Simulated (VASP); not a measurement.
# Li2RhN2 in VASP: a series of runs

Li2RhN2 is run at these levels: LDA, RPBE, PBE; tasks: single point.

All numbers are computed with VASP 6.6.1; they aren't measurements. Logs are shortened: lines on timing, memory, paths and dates and some standing lists are left out, and cuts for length are marked.

## (1) The cell of the first run

The structure is trigonal, space group P-3m1 (No. 164). Conventional cell: a = 3.221 Å, b = 3.221 Å, c = 5.076 Å, α = 90.00°, β = 90.00°, γ = 120.00°. Within 2.7 Å of Li (site symmetry 3m) lie 4 N at 2.00 to 2.21 Å and 3 Li at 2.38 Å and 3 Rh at 2.59 Å. Within 2.8 Å of Rh (site symmetry -3m) lie 6 N at 2.14 Å and 6 Li at 2.59 Å. Within 2.7 Å of N (site symmetry 3m) lie 4 Li at 2.00 to 2.21 Å and 3 Rh at 2.14 Å.

## (2) Single point, LDA

INCAR reads:

```
SYSTEM = Li2RhN2
PREC = Accurate
ENCUT = 750
EDIFF = 1E-6
ISMEAR = 0
SIGMA = 0.1
LREAL = .False.
LASPH = .True.
NELM = 120
ALGO = Normal
ISIF = 2
LWAVE = .False.
LCHARG = .False.
NBANDS = 24
GGA_COMPAT = .False.
```

KPOINTS reads:

```
Automatic mesh
0
Gamma
  1 1 2
  0 0 0
```

POSCAR reads:

```
Li2RhN2
1.0
    3.2214626416      0.0000000000      0.0000000000
   -1.6107313208      2.7898684850      0.0000000000
    0.0000000000      0.0000000000      5.0759660458
Li Rh N
2 1 2
Direct
    0.6666666667      0.3333333333      0.3544900000
    0.3333333333      0.6666666667      0.6455100000
    0.0000000000      0.0000000000      0.0000000000
    0.6666666667      0.3333333333      0.7906920000
    0.3333333333      0.6666666667      0.2093080000
```

Potentials or basis: VASP PAW LDA potentials, release 64 (Li_sv, Rh_pv, N).

The run is started by

```sh
> cat potpaw_LDA.64/Li_sv/POTCAR potpaw_LDA.64/Rh_pv/POTCAR potpaw_LDA.64/N/POTCAR > POTCAR
> mpirun -np 1 vasp_std > vasp.out
```

OUTCAR:

```text
SYSTEM = Li2RhN2
   PREC = Accurate
   ENCUT = 750
   EDIFF = 1E-6
   ISMEAR = 0
   LREAL = .False.
   LASPH = .True.
   NELM = 120
   ISIF = 2

 ion  position               nearest neighbor table
   1  0.667  0.333  0.354-   5 2.00   5 2.00   5 2.00   2 2.38   2 2.38   2 2.38   3 2.59   3 2.59
                             3 2.59
   2  0.333  0.667  0.646-   4 2.00   4 2.00   4 2.00   1 2.38   1 2.38   1 2.38   3 2.59   3 2.59
                             3 2.59
   3  0.000  0.000  0.000-   4 2.14   5 2.14   4 2.14   5 2.14   4 2.14   5 2.14   1 2.59   2 2.59
                             2 2.59   1 2.59   1 2.59   2 2.59
   4  0.667  0.333  0.791-   2 2.00   2 2.00   2 2.00   3 2.14   3 2.14   3 2.14
   5  0.333  0.667  0.209-   1 2.00   1 2.00   1 2.00   3 2.14   3 2.14   3 2.14

  LATTYP: Found a hexagonal cell.
 ALAT       =     3.2214626416
 C/A-ratio  =     1.5756712433

  Lattice vectors:

 A1 = (   3.2214626416,   0.0000000000,   0.0000000000)
 A2 = (  -1.6107313208,   2.7898684850,   0.0000000000)
 A3 = (   0.0000000000,   0.0000000000,   5.0759660458)

Analysis of symmetry for initial positions (statically):
=====================================================================
 Subroutine PRICEL returns:
 Original cell was already a primitive cell.

 Routine SETGRP: Setting up the symmetry group for a
 hexagonal supercell.

 Subroutine GETGRP returns: Found 12 space group operations
 (whereof 12 operations were pure point group operations)
 out of a pool of 24 trial point group operations.

The static configuration has the point symmetry D_3d.

Analysis of symmetry for dynamics (positions and initial velocities):
=====================================================================
 Subroutine PRICEL returns:
 Original cell was already a primitive cell.

 Routine SETGRP: Setting up the symmetry group for a
 hexagonal supercell.

 Subroutine GETGRP returns: Found 12 space group operations
 (whereof 12 operations were pure point group operations)
 out of a pool of 24 trial point group operations.

The dynamic configuration has the point symmetry D_3d.

 Subroutine INISYM returns: Found 12 space group operations
 (whereof 12 operations are pure point group operations),
 and found     1 'primitive' translations

----------------------------------------------------------------------------------------

                                     Primitive cell

  volume of cell :      45.6200

  direct lattice vectors                    reciprocal lattice vectors
     3.221462642  0.000000000  0.000000000     0.310418003  0.179219918  0.000000000
    -1.610731321  2.789868485  0.000000000     0.000000000  0.358439835  0.000000000
[... 80 lines left out ...]
   NUPDOWN=      -1.0000    fix difference up-down
   EMIN   =  10.00;   EMAX   =-10.00  energy-range for DOS
   EFERMI =   0.00;   METHOD = LEGACY
   ISMEAR =     0;   SIGMA  =   0.10  broadening in eV -4-tet -1-fermi 0-gaus
   EFERMI_NEDOS =   21; number of points for ismear=-14 and -15
   IALGO  =     38    algorithm
   IMIX   =      4    mixing-type and parameters
     AMIX     =   0.40;   BMIX     =  1.00
     AMIX_MAG =   1.60;   BMIX_MAG =  1.00
  volume/ion in A,a.u.               =       9.12        61.57
  Fermi-wavevector in a.u.,A,eV,Ry     =   1.439274  2.719834 28.184609  2.071510
  Thomas-Fermi vector in A             =   2.558148
   LORBIT       =      0    0 simple, 1 ext, 2 COOP (PROOUT), +10 PAW based schemes
   GGA     = CA    functional components
   LHFCALC =     F    Hartree Fock is set to
   AEXX    =    0.0000 exact exchange contribution
   IVDW    =     0    specifies the selected vdW correction
   LEPSILON=     F    determine dielectric tensor
   LRPA    =     F    only Hartree local field effects (RPA)
 non-spin polarized calculation
 Gauss-broadening in eV      SIGMA  =   0.10
  energy-cutoff  :      750.00
  volume of cell :       45.62
 maximum number of plane-waves:      2129
 NGX is ok and might be reduce to    30

 number of electron      31.0000009 magnetization

 Free energy of the ion-electron system (eV)
  ---------------------------------------------------
  ext. energy  EPLUGINS =         0.00000000
  ---------------------------------------------------
  free energy    TOTEN  =       -28.82811883 eV

  energy without entropy =      -28.82339418  energy(sigma->0) =      -28.82575651

 E-fermi :   6.4279     XC(G=0): -11.8285

 val. band max:        6.2704270504   @ k =   0.0000   0.0000   0.0000
 cond. band min:       6.5853881050   @ k =   0.0000   0.0000   0.5000
 fundamental gap:      0.3149610546
 Fermi energy:         6.4279075777

 k-point     1 :       0.0000    0.0000    0.0000
  band No.  band energies     occupation
      1     -40.2560      2.00000
      2     -40.2560      2.00000
      3     -39.9984      2.00000
      4     -37.9941      2.00000
      5     -37.8454      2.00000
      6      -8.0708      2.00000
[... 16 lines left out ...]
     23      17.0116      0.00000
     24      19.0646      0.00000

 k-point     2 :       0.0000    0.0000    0.5000
  band No.  band energies     occupation
      1     -40.2560      2.00000
      2     -40.2560      2.00000
      3     -39.9994      2.00000
      4     -37.9850      2.00000
      5     -37.8533      2.00000
      6      -7.9644      2.00000
[... 16 lines left out ...]
     23      16.8618      0.00000
     24      19.0653      0.00000

------------------------ aborting loop because EDIFF is reached ----------------------------------------

  FORCE on cell =-STRESS in cart. coord.  units (eV):
  Direction    XX          YY          ZZ          XY          YZ          ZX
  --------------------------------------------------------------------------------------
  -------------------------------------------------------------------------------------
  Total       -4.0053155     -4.0053155     -6.4603654      0.0000000      0.0000000      0.0000000
  in kB     -140.6668542   -140.6668542   -226.8883131      0.0000000      0.0000000      0.0000000
  external PRESSURE =    -169.4073405 kB  Pullay stress =       0.0000000 kB

 VOLUME and BASIS-vectors are now :
 -----------------------------------------------------------------------------
  energy-cutoff  :      750.00
  volume of cell :       45.62
      direct lattice vectors                 reciprocal lattice vectors
     3.221462642  0.000000000  0.000000000     0.310418003  0.179219918  0.000000000
    -1.610731321  2.789868485  0.000000000     0.000000000  0.358439835  0.000000000
     0.000000000  0.000000000  5.075966046     0.000000000  0.000000000  0.197006834

 POSITION                                       TOTAL-FORCE (eV/Angst)
 -----------------------------------------------------------------------------------
      1.61073      0.92996      1.79938         0.000000      0.000000     -1.425295
     -0.00000      1.85991      3.27659        -0.000000     -0.000000      1.425295
      0.00000      0.00000      0.00000         0.000000      0.000000      0.000000
      1.61073      0.92996      4.01353        -0.000000      0.000000      3.505281
     -0.00000      1.85991      1.06244        -0.000000     -0.000000     -3.505281
 -----------------------------------------------------------------------------------
    total drift:                                0.000000      0.000000      0.000000

  FREE ENERGIE OF THE ION-ELECTRON SYSTEM (eV)
  ---------------------------------------------------
  free  energy   TOTEN  =       -28.8281188322 eV

  energy  without entropy=      -28.8233941817  energy(sigma->0) =      -28.82575651
```

stdout:

```text
POSCAR found type information on POSCAR LiRhN
 POSCAR found :  3 types and       5 ions
 scaLAPACK will be used
 LDA part: xc-table for (Slater(with rela. corr.)+CA(PZ))
 , standard interpolation
 POSCAR, INCAR and KPOINTS ok, starting setup
 FFT: planning ... GRIDC
 FFT: planning ... GRID_SOFT
 FFT: planning ... GRID
 WAVECAR not read
 entering main loop
```

Run time: 6.6 s. Hardware: 1 thread of Intel Xeon (Emerald Rapids), shared host; peak memory 0.16 GiB.

Results:

```
Free energy            : -28.8281 eV
Pressure               : -16.9 GPa
Largest force          : 3.505 eV/Å
Band gap on the k mesh : zero (an odd number of electrons rules out a gap without spin polarisation)
```

Forces on the atoms (eV/Å):
```
Li   0.000  0.000 -1.425
Li   0.000  0.000  1.425
Rh   0.000  0.000  0.000
N    0.000  0.000  3.505
N    0.000  0.000 -3.505
```

Stress tensor (GPa, compression positive):
```
-14.07   0.00   0.00
  0.00 -14.07   0.00
  0.00   0.00 -22.69
```

Levels at points of the mesh, in eV from the Fermi level:
```
           k point  band 13  band 14  band 15  band 16  band 17  band 18
(0.00, 0.00, 0.00)    -0.59    -0.48    -0.48    -0.16     3.05     3.05
(0.00, 0.00, 0.50)    -2.12    -0.71    -0.71     0.16     3.45     3.45
```

Caveat: the k points lie up to 2.25 Å⁻¹ apart, too coarse for converged energies and pressures of a metal; forces of over 1 eV/Å act on the atoms, so gaps and moduli don't describe the material at rest.

## (3) Single point, RPBE

INCAR reads:

```
PREC = Accurate
ENCUT = 750
EDIFF = 1E-6
ISMEAR = 0
SIGMA = 0.1
LREAL = False
LASPH = True
NELM = 120
ALGO = Normal
ISIF = 2
LWAVE = False
LCHARG = False
GGA = RP
ISYM = 0
NBANDS = 24
GGA_COMPAT = False
```

KPOINTS reads:

```
Automatic mesh
0
Gamma
  3 1 5
```

POSCAR is that of step 2.

Potentials or basis: VASP PAW PBE potentials, release 64 (Li_sv, Rh_pv, N).

The run is started by

```sh
> cat potpaw_PBE.64/Li_sv/POTCAR potpaw_PBE.64/Rh_pv/POTCAR potpaw_PBE.64/N/POTCAR > POTCAR
> mpirun -np 1 vasp_std > vasp.out
```

Run time: 25 s. Hardware: 1 thread of Intel Xeon (Emerald Rapids), shared host; peak memory 0.2 GiB.

It converged, with:

| Item | Value |
| --- | --- |
| Free energy | -25.2046 eV |
| Pressure | 1.3 GPa |
| Largest force | 0.489 eV/Å |
| Band gap on the k mesh | zero (an odd number of electrons rules out a gap without spin polarisation) |

Forces on the atoms (eV/Å):
```
Li  -0.208 -0.120 -0.409
Li   0.208  0.120  0.409
Rh   0.000  0.000  0.000
N    0.275  0.159  0.372
N   -0.275 -0.159 -0.371
```

Stress tensor (GPa, compression positive):
```
-3.26 -8.26 -3.77
-8.26  6.27 -2.18
-3.77 -2.18  0.84
```

Levels at points of the mesh, in eV from the Fermi level:
| k point | band 13 | band 14 | band 15 | band 16 | band 17 | band 18 |
| --- | --- | --- | --- | --- | --- | --- |
| (0.00, 0.00, 0.00) | -0.63 | -0.60 | -0.43 | -0.41 | 3.13 | 3.13 |

Caveat: the k points lie up to 1.99 Å⁻¹ apart, too coarse for converged energies and pressures of a metal; the PAW data sets were made with another functional, which shifts forces and pressure a little.

## (4) Single point, PBE

INCAR reads:

```
SYSTEM = Li2RhN2
  PREC = Accurate
  ENCUT = 750
  EDIFF = 1E-6
  ISMEAR = 0
  SIGMA = 0.1
  LREAL = .False.
  LASPH = .True.
  NELM = 120
  ALGO = Normal
  ISIF = 2
  LWAVE = .False.
  LCHARG = .False.
  GGA = PE
  NBANDS = 24
  ISYM = 0
  GGA_COMPAT = .False.
```

KPOINTS reads:

```
regular mesh
0
Gamma
  3 4 1
  0 0 0
```

POSCAR reads:

```
Li2RhN2
1.0
    3.2214626416      0.0000000000      0.0000000000
   -1.6107313208      2.7898684850      0.0000000000
    0.0000000000      0.0000000000      5.0759660458
Li Rh N
2 1 2
Direct
    0.6651720513      0.3314763147      0.3551065453
    0.3348279487      0.6685236853      0.6448934547
    0.0000000000      0.0000000000      0.0000000000
    0.6678692848      0.3376182363      0.7879010704
    0.3321307152      0.6623817637      0.2120989296
```

Potentials or basis: VASP PAW PBE potentials, release 64 (Li_sv, Rh_pv, N).

The run is started by

```sh
> cat potpaw_PBE.64/Li_sv/POTCAR potpaw_PBE.64/Rh_pv/POTCAR potpaw_PBE.64/N/POTCAR > POTCAR
> mpirun -np 1 vasp_std > vasp.out
```

OUTCAR:

```text
SYSTEM = Li2RhN2
   PREC = Accurate
   ENCUT = 750
   EDIFF = 1E-6
   ISMEAR = 0
   LREAL = .False.
   LASPH = .True.
   NELM = 120
   ISIF = 2
   GGA = PE
   ISYM = 0

 ion  position               nearest neighbor table
   1  0.665  0.331  0.355-   5 1.99   5 2.00   5 2.00   2 2.36   2 2.37   2 2.38   3 2.59   3 2.59
                             3 2.59
   2  0.335  0.669  0.645-   4 1.99   4 2.00   4 2.00   1 2.36   1 2.37   1 2.38   3 2.59   3 2.59
                             3 2.59
   3  0.000  0.000  0.000-   5 2.14   4 2.14   4 2.15   5 2.15   4 2.16   5 2.16   2 2.59   1 2.59
                             2 2.59   1 2.59   1 2.59   2 2.59
   4  0.668  0.338  0.788-   2 1.99   2 2.00   2 2.00   3 2.14   3 2.15   3 2.16
   5  0.332  0.662  0.212-   1 1.99   1 2.00   1 2.00   3 2.14   3 2.15   3 2.16
[... 359 lines left out ...]
  Total       -0.6784623     -0.4739176     -1.9782614      0.4428400     -0.1837057     -0.2118183
  in kB      -23.8276270    -16.6440064    -69.4766276     15.5525613     -6.4517519     -7.4390665
  external PRESSURE =     -36.6494203 kB  Pullay stress =       0.0000000 kB

 VOLUME and BASIS-vectors are now :
 -----------------------------------------------------------------------------
  energy-cutoff  :      750.00
  volume of cell :       45.62
      direct lattice vectors                 reciprocal lattice vectors
     3.221462642  0.000000000  0.000000000     0.310418003  0.179219918  0.000000000
    -1.610731321  2.789868485  0.000000000     0.000000000  0.358439835  0.000000000
     0.000000000  0.000000000  5.075966046     0.000000000  0.000000000  0.197006834

 POSITION                                       TOTAL-FORCE (eV/Angst)
 -----------------------------------------------------------------------------------
      1.60891      0.92478      1.80251        -0.005366      0.005060      0.008422
      0.00182      1.86509      3.27346         0.005320     -0.005053     -0.008659
      0.00000      0.00000      0.00000        -0.000000     -0.000011     -0.000026
      1.60770      0.94191      3.99936        -0.007375      0.009410      0.011276
      0.00303      1.84796      1.07661         0.007422     -0.009407     -0.011012
 -----------------------------------------------------------------------------------
    total drift:                                0.000056      0.000030     -0.000163

  FREE ENERGIE OF THE ION-ELECTRON SYSTEM (eV)
  ---------------------------------------------------
  free  energy   TOTEN  =       -28.2523974520 eV

  energy  without entropy=      -28.2256017918  energy(sigma->0) =      -28.23899962
```

OSZICAR:

```text
N       E                     dE             d eps       ncg     rms          rms(c)
DAV:   1     0.325262271668E+03    0.32526E+03   -0.20121E+04   336   0.179E+03
DAV:   2    -0.132659405293E+02   -0.33853E+03   -0.31894E+03   384   0.493E+02
DAV:   3    -0.339800593816E+02   -0.20714E+02   -0.20362E+02   544   0.115E+02
DAV:   4    -0.350469637398E+02   -0.10669E+01   -0.10609E+01   480   0.200E+01
DAV:   5    -0.350589337927E+02   -0.11970E-01   -0.11969E-01   456   0.233E+00    0.243E+01
DAV:   6    -0.334318845268E+02    0.16270E+01   -0.59627E+01   360   0.594E+01    0.243E+01
DAV:   7    -0.282194630878E+02    0.52124E+01   -0.15364E+01   344   0.395E+01    0.408E+00
DAV:   8    -0.282490805402E+02   -0.29617E-01   -0.91165E-01   440   0.618E+00    0.212E+00
DAV:   9    -0.282510693423E+02   -0.19888E-02   -0.46792E-02   472   0.150E+00    0.589E-01
DAV:  10    -0.282521518607E+02   -0.10825E-02   -0.85614E-03   448   0.862E-01    0.171E-01
DAV:  11    -0.282523774072E+02   -0.22555E-03   -0.13092E-03   392   0.307E-01    0.847E-02
DAV:  12    -0.282523879642E+02   -0.10557E-04   -0.17920E-04   440   0.104E-01    0.200E-02
DAV:  13    -0.282523973404E+02   -0.93762E-05   -0.29604E-05   376   0.410E-02    0.733E-03
DAV:  14    -0.282523974520E+02   -0.11160E-06   -0.13967E-06   336   0.113E-02
   1 F= -.28252397E+02 E0= -.28239000E+02  d E =-.267957E-01
```

It took 36 s on 1 thread of Intel Xeon (Emerald Rapids), shared host; peak memory 0.2 GiB.

Results:

```
Free energy            : -28.2524 eV
Pressure               : -3.7 GPa
Largest force          : 0.016 eV/Å
Band gap on the k mesh : zero (an odd number of electrons rules out a gap without spin polarisation)
```

Forces on the atoms (eV/Å):
```
Li  -0.005  0.005  0.008
Li   0.005 -0.005 -0.009
Rh   0.000  0.000  0.000
N   -0.007  0.009  0.011
N    0.007 -0.009 -0.011
```

Stress tensor (GPa, compression positive):
```
-2.38  1.56 -0.74
 1.56 -1.66 -0.65
-0.74 -0.65 -6.95
```

Caveat: the k points lie up to 1.24 Å⁻¹ apart, too coarse for converged energies and pressures of a metal.

[end of part 1 of 2]

The gap in the log of VASP goes by the Fermi energy; the results here count the filled bands.